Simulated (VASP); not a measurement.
# Sn (P-1) in VASP: single point with PBEsol

Aim: the single point of Sn with PBEsol.

All numbers are computed with VASP 6.6.1; they aren't measurements. Logs are shortened: lines on timing, memory, paths and dates and some standing lists are left out, and cuts for length are marked.

## Step 1: The cell of the first run

The typed cell holds 2 atoms: a = 4.411 Å, b = 4.411 Å, c = 4.411 Å, α = 97.44°, β = 97.44°, γ = 137.82°.

## Step 2: Single point, PBEsol (atoms moved at random)

File INCAR:

```
ALGO = Fast
EDIFF = 1E-6
ENCUT = 520
GGA = PS
ISIF = 2
ISMEAR = 0
LASPH = True
LCHARG = True
LELF = True
LREAL = False
LVHAR = True
LWAVE = False
NBANDS = 21
NELM = 60
PREC = Accurate
SIGMA = 0.15
```

File KPOINTS:

```
k-points
0
Gamma
  12 12 12
```

File POSCAR:

```
Sn
1.0
   -2.9099000275      2.9099000275      1.5869856508
    2.9099000275     -2.9099000275      1.5869856508
    2.9099000275      2.9099000275     -1.5869856508
Sn
2
Direct
    0.7083468903      0.2551455326      0.5312398111
    0.0416531097     -0.0051455326     -0.0312398111
```

Potentials or basis: VASP PAW PBE potentials, release 64 (Sn_d).

On the command line:

```bash
$ cat potpaw_PBE.64/Sn_d/POTCAR > POTCAR
$ mpirun -np 1 vasp_std > vasp.out
```

OUTCAR:

```text
EDIFF = 1E-6
   ENCUT = 520
   GGA = PS
   ISIF = 2
   ISMEAR = 0
   LASPH = True
   LREAL = False
   NELM = 60
   PREC = Accurate

 ion  position               nearest neighbor table
   1  0.708  0.255  0.531-   2 2.66   2 2.91   2 3.09   2 3.28   2 3.51
   2  0.042  0.995  0.969-   1 2.66   1 2.91   1 3.09   1 3.28   1 3.51

  LATTYP: Found a body centered tetragonal cell.
 ALAT       =     5.8198000550
 C/A-ratio  =     0.5453746300

  Lattice vectors:

 A1 = (  -2.9099000275,   2.9099000275,   1.5869856508)
 A2 = (   2.9099000275,  -2.9099000275,   1.5869856508)
 A3 = (   2.9099000275,   2.9099000275,  -1.5869856508)

Analysis of symmetry for initial positions (statically):
=====================================================================
 Subroutine PRICEL returns:
 Original cell was already a primitive cell.

 Routine SETGRP: Setting up the symmetry group for a
 body centered tetragonal supercell.

 Subroutine GETGRP returns: Found  2 space group operations
 (whereof  1 operations were pure point group operations)
 out of a pool of 16 trial point group operations.

The static configuration has the point symmetry C_1 .
 The point group associated with its full space group is S_2 .

Analysis of symmetry for dynamics (positions and initial velocities):
=====================================================================
 Subroutine PRICEL returns:
 Original cell was already a primitive cell.

 Routine SETGRP: Setting up the symmetry group for a
 body centered tetragonal supercell.

 Subroutine GETGRP returns: Found  2 space group operations
 (whereof  1 operations were pure point group operations)
 out of a pool of 16 trial point group operations.

The dynamic configuration has the point symmetry C_1 .
 The point group associated with its full space group is S_2 .

 Subroutine INISYM returns: Found  2 space group operations
 (whereof  1 operations are pure point group operations),
 and found     1 'primitive' translations

----------------------------------------------------------------------------------------

                                     Primitive cell

  volume of cell :      53.7513

  direct lattice vectors                    reciprocal lattice vectors
    -2.909900027  2.909900027  1.586985651     0.000000000  0.171827209  0.315062710
     2.909900027 -2.909900027  1.586985651     0.171827209  0.000000000  0.315062710
     2.909900027  2.909900027 -1.586985651     0.171827209  0.171827209  0.000000000

  length of vectors
     4.410618981  4.410618981  4.410618981     0.358871984  0.358871984  0.243000369

  position of ions in fractional coordinates (direct lattice)
     0.708346890  0.255145533  0.531239811
     0.041653110  0.994854467  0.968760189

  ion indices of the primitive-cell ions
   primitive index   ion index
                 1           1
                 2           2

----------------------------------------------------------------------------------------

 KPOINTS: k-points

Automatic generation of k-mesh.
 Grid dimensions read from file:
 generate k-points for:   12   12   12

 Generating k-lattice:

  Cartesian coordinates                     Fractional coordinates (reciprocal lattice)
     0.000000000  0.014318934  0.026255226     0.083333333 -0.000000000  0.000000000
     0.014318934  0.000000000  0.026255226    -0.000000000  0.083333333  0.000000000
     0.014318934  0.014318934  0.000000000     0.000000000  0.000000000  0.083333333

  Length of vectors
     0.029905999  0.029905999  0.020250031

  Shift w.r.t. Gamma in fractional coordinates (k-lattice)
     0.000000000  0.000000000  0.000000000

 Subroutine IBZKPT returns following result:
 ===========================================

 Found    868 irreducible k-points:

 Following reciprocal coordinates:
            Coordinates               Weight
  0.000000  0.000000  0.000000      1.000000
  0.083333 -0.000000  0.000000      2.000000
  0.083333 -0.000000 -0.083333      2.000000
 -0.000000  0.083333 -0.083333      2.000000
 -0.000000  0.083333  0.000000      2.000000
  0.166667  0.000000  0.000000      2.000000
[... 16 lines left out ...]
  0.500000  0.000000  0.500000      1.000000
  0.000000  0.500000  0.500000      1.000000
 [... further k-points ...]
   k-points           NKPTS =    868   k-points in BZ     NKDIM =    868   number of bands    NBANDS=     21
   number of dos      NEDOS =    301   number of ions     NIONS =      2
   total plane-waves  NPLWV =  46656
   dimension x,y,z NGX =    36 NGY =   36 NGZ =   36
   dimension x,y,z NGXF=    72 NGYF=   72 NGZF=   72
   ions per type =               2
   NGX,Y,Z   is equivalent  to a cutoff of  13.57, 13.57, 13.57 a.u.
   NGXF,Y,Z  is equivalent  to a cutoff of  27.14, 27.14, 27.14 a.u.
 SYSTEM =  unknown system
   PREC   = accura    normal or accurate (medium, high low for compatibility)
   ISTART =      0    job   : 0-new  1-cont  2-samecut
   ICHARG =      2    charge: 1-file 2-atom 10-const
   ISPIN  =      1    spin polarized calculation?
   LNONCOLLINEAR =      F non collinear calculations
   LSORBIT =      F    spin-orbit coupling
   LASPH  =      T    aspherical Exc in radial PAW
   ENCUT  =  520.0 eV  38.22 Ry    6.18 a.u.   8.20  8.20  8.20*2*pi/ulx,y,z
   NELM   =     60;   NELMIN=  2; NELMDL= -5     # of ELM steps
   EDIFF  = 0.1E-05   stopping-criterion for ELM
   LREAL  =      F    real-space projection
   EDIFFG = 0.1E-04   stopping-criterion for IOM
   NSW    =      0    number of steps for IOM
   IBRION =     -1    ionic relax: 0-MD 1-quasi-New 2-CG
   NFREE  =      0    steps in history (QN), initial steepest desc. (CG)
   ISIF   =      2    stress and relaxation
   ISYM   =      2    0-nonsym 1-usesym 2-fastsym
   POTIM  = 0.5000    time-step for ionic-motion
   TEBEG  =    0.0;   TEEND  =   0.0 temperature during run
   PSTRESS=    0.0 pullay stress
   NELECT =      28.0000    total number of electrons
   NUPDOWN=      -1.0000    fix difference up-down
   EMIN   =  10.00;   EMAX   =-10.00  energy-range for DOS
   EFERMI =   0.00;   METHOD = LEGACY
   ISMEAR =     0;   SIGMA  =   0.15  broadening in eV -4-tet -1-fermi 0-gaus
   EFERMI_NEDOS =   21; number of points for ismear=-14 and -15
   IALGO  =     68    algorithm
   IMIX   =      4    mixing-type and parameters
     AMIX     =   0.40;   BMIX     =  1.00
     AMIX_MAG =   1.60;   BMIX_MAG =  1.00
  volume/ion in A,a.u.               =      26.88       181.37
  Fermi-wavevector in a.u.,A,eV,Ry     =   1.317239  2.489220 23.607709  1.735118
  Thomas-Fermi vector in A             =   2.447294
   LORBIT       =      0    0 simple, 1 ext, 2 COOP (PROOUT), +10 PAW based schemes
   GGA     = PS    functional components
   LHFCALC =     F    Hartree Fock is set to
   AEXX    =    0.0000 exact exchange contribution
   IVDW    =     0    specifies the selected vdW correction
   LEPSILON=     F    determine dielectric tensor
   LRPA    =     F    only Hartree local field effects (RPA)
 non-spin polarized calculation
 RMM-DIIS sequential band-by-band and
 Gauss-broadening in eV      SIGMA  =   0.15
  energy-cutoff  :      520.00
  volume of cell :       53.75
 maximum number of plane-waves:      1476
 NGX is ok and might be reduce to    36

 number of electron      28.0000000 magnetization

 Free energy of the ion-electron system (eV)
  ---------------------------------------------------
  ext. energy  EPLUGINS =         0.00000000
  ---------------------------------------------------
  free energy    TOTEN  =        -8.14920216 eV

  energy without entropy =       -8.13807653  energy(sigma->0) =       -8.14363935

 E-fermi :   7.9598     XC(G=0): -10.4546

 val. band max:        7.9596685646   @ k =  -0.3333   0.1667   0.0833
 cond. band min:       7.9659249876   @ k =   0.0833  -0.0833   0.5000
 fundamental gap:      0.0062564229
 Fermi energy:         7.9597995913

 k-point     1 :       0.0000    0.0000    0.0000
  band No.  band energies     occupation
      1     -13.7816      2.00000
      2     -13.6527      2.00000
      3     -13.6111      2.00000
      4     -13.5862      2.00000
      5     -13.4122      2.00000
      6     -13.3845      2.00000
[... 13 lines left out ...]
     20      17.7993      0.00000
     21      18.2103      0.00000

 k-point     2 :       0.0833   -0.0000    0.0000
  band No.  band energies     occupation
      1     -13.7813      2.00000
      2     -13.6427      2.00000
      3     -13.5965      2.00000
      4     -13.5786      2.00000
      5     -13.4205      2.00000
      6     -13.3868      2.00000
[... 13 lines left out ...]
     20      17.2232      0.00000
     21      17.9177      0.00000

 k-point     3 :       0.0833   -0.0000   -0.0833
  band No.  band energies     occupation
      1     -13.7824      2.00000
      2     -13.6440      2.00000
      3     -13.5958      2.00000
      4     -13.5827      2.00000
      5     -13.4202      2.00000
      6     -13.3823      2.00000
[... 13 lines left out ...]
     20      17.2907      0.00000
     21      17.6733      0.00000

 k-point     4 :      -0.0000    0.0833   -0.0833
  band No.  band energies     occupation
      1     -13.7805      2.00000
      2     -13.6428      2.00000
      3     -13.5963      2.00000
      4     -13.5803      2.00000
      5     -13.4190      2.00000
      6     -13.3883      2.00000
[... 13 lines left out ...]
     20      17.2332      0.00000
     21      17.9579      0.00000

 k-point     5 :      -0.0000    0.0833    0.0000
  band No.  band energies     occupation
      1     -13.7785      2.00000
      2     -13.6424      2.00000
      3     -13.5979      2.00000
      4     -13.5803      2.00000
      5     -13.4231      2.00000
      6     -13.3902      2.00000
[... 13 lines left out ...]
     20      17.2903      0.00000
     21      17.5780      0.00000

 k-point     6 :       0.1667    0.0000    0.0000
  band No.  band energies     occupation
      1     -13.7788      2.00000
      2     -13.6204      2.00000
      3     -13.5664      2.00000
      4     -13.5526      2.00000
      5     -13.4412      2.00000
      6     -13.3858      2.00000
[... 13 lines left out ...]
     20      15.9372      0.00000
     21      17.0993      0.00000

 k-point     7 :       0.1667    0.0000   -0.1667
  band No.  band energies     occupation
      1     -13.7845      2.00000
      2     -13.6213      2.00000
      3     -13.5739      2.00000
      4     -13.5597      2.00000
      5     -13.4404      2.00000
      6     -13.3772      2.00000
[... 13 lines left out ...]
     20      16.2812      0.00000
     21      16.3475      0.00000
[... 291 lines left out ...]
      1     -13.7597      2.00000
      2     -13.5768      2.00000
      3     -13.5512      2.00000
      4     -13.5061      2.00000
      5     -13.4554      2.00000
      6     -13.4152      2.00000
[... 13 lines left out ...]
     20      15.9467      0.00000
     21      18.8121      0.00000

 k-point    21 :       0.0000    0.4167   -0.0000
  band No.  band energies     occupation
      1     -13.7463      2.00000
      2     -13.6484      2.00000
      3     -13.5570      2.00000
      4     -13.5128      2.00000
      5     -13.4519      2.00000
      6     -13.3588      2.00000
[... 13 lines left out ...]
     20      15.5148      0.00000
     21      18.3997      0.00000

 k-point    22 :       0.5000    0.0000   -0.0000
  band No.  band energies     occupation
      1     -13.7553      2.00000
      2     -13.5990      2.00000
      3     -13.5682      2.00000
      4     -13.5181      2.00000
      5     -13.4170      2.00000
      6     -13.3920      2.00000
[... 13 lines left out ...]
     20      17.1100      0.00000
     21      17.7650      0.00000

 k-point    23 :       0.5000    0.0000    0.5000
  band No.  band energies     occupation
      1     -13.7968      2.00000
      2     -13.5876      2.00000
      3     -13.5556      2.00000
      4     -13.5180      2.00000
      5     -13.4889      2.00000
      6     -13.4137      2.00000
[... 13 lines left out ...]
     20      17.5003      0.00000
     21      18.2253      0.00000

 k-point    24 :       0.0000    0.5000    0.5000
  band No.  band energies     occupation
      1     -13.7581      2.00000
      2     -13.5753      2.00000
      3     -13.5536      2.00000
      4     -13.5094      2.00000
      5     -13.4554      2.00000
      6     -13.4165      2.00000
[... 13 lines left out ...]
     20      17.4023      0.00000
     21      17.5258      0.00000

 [... further k-points ...]
[... 5 lines left out ...]
  --------------------------------------------------------------------------------------
  -------------------------------------------------------------------------------------
  Total        3.5110228      0.0245153      0.9852173      0.1417918      0.1294751      1.4964329
  in kB      104.6538253      0.7307318     29.3665877      4.2264192      3.8592927     44.6045025
  external PRESSURE =      44.9170483 kB  Pullay stress =       0.0000000 kB

 VOLUME and BASIS-vectors are now :
 -----------------------------------------------------------------------------
  energy-cutoff  :      520.00
  volume of cell :       53.75
      direct lattice vectors                 reciprocal lattice vectors
    -2.909900027  2.909900027  1.586985651     0.000000000  0.171827209  0.315062710
     2.909900027 -2.909900027  1.586985651     0.171827209  0.000000000  0.315062710
     2.909900027  2.909900027 -1.586985651     0.171827209  0.171827209  0.000000000

 POSITION                                       TOTAL-FORCE (eV/Angst)
 -----------------------------------------------------------------------------------
      0.22708      2.86463      0.68598        -1.928819      0.354742     -0.572317
      5.59272      0.04527      0.10751         1.928819     -0.354742      0.572317
 -----------------------------------------------------------------------------------
    total drift:                                0.000000      0.000000     -0.000000

  FREE ENERGIE OF THE ION-ELECTRON SYSTEM (eV)
  ---------------------------------------------------
  free  energy   TOTEN  =        -8.1492021590 eV

  energy  without entropy=       -8.1380765346  energy(sigma->0) =       -8.14363935
```

Run time: 50 min. Hardware: 1 thread of AMD EPYC 7R13, shared host; peak memory 0.79 GiB.

What came out:

```
Free energy            : -8.1492 eV
Pressure               : 4.5 GPa
Largest force          : 2.043 eV/Å
Band gap on the k mesh : zero (bands 14 and 15 overlap by 3.88 eV)
```

Forces in eV/Å, atoms in the order of the input:
```
Sn  -1.929  0.355 -0.572
Sn   1.929 -0.355  0.572
```

Caveat: the cell differs from its parent crystal (atoms moved at random); the stress differs along the axes, from 0 to 10 GPa; the PAW data sets were made with another functional, which shifts forces and pressure a little; spin-orbit coupling is left out, which moves the levels of the heavy elements.
